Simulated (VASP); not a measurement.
MgRh, 2 atoms in the cell. The structure is trigonal, space group R3m (No. 160). The conventional cell has a = 4.383 Å, b = 4.383 Å, c = 5.368 Å, α = 90.00°, β = 90.00°, γ = 120.00°. Within 2.9 Å of Mg (site symmetry 3m) lie 7 Rh at 2.20 to 2.88 Å. Rh (site symmetry 3m) has 7 Mg at 2.20 to 2.88 Å within 2.9 Å.  This cell differs from its parent crystal: shortest bond scaled by 0.82.

```yaml
Program: VASP 6.6.1
Task: single point
Functional: LDA
Potentials_or_basis: VASP PAW LDA potentials, release 64 (Mg, Rh_pv)
Cutoff: 520 eV
k_mesh: 10 × 10 × 10
Occupations: fermi-dirac, width 0.05 eV
Spin: no spin polarisation
Dipole_correction: no
Further_INCAR_settings: ALGO = Normal; EDIFF = 1e-06; NBANDS = 16
```

Potentials or basis: VASP PAW LDA potentials, release 64 (Mg, Rh_pv).

Command:

```console
$ cat potpaw_LDA.64/Mg/POTCAR potpaw_LDA.64/Rh_pv/POTCAR > POTCAR
$ mpirun -np 1 vasp_std > vasp.out
```

Hardware: 1 thread of AMD EPYC 7R43 64-Core Processor (Zen 3), on a shared host.

Q: Estimate the wall time of this run.

A: It took 56 s on 1 thread of AMD EPYC 7R43 64-Core Processor (Zen 3) (shared host), peak memory 0.13 GiB. Counts: scf iterations 12, k points 116.
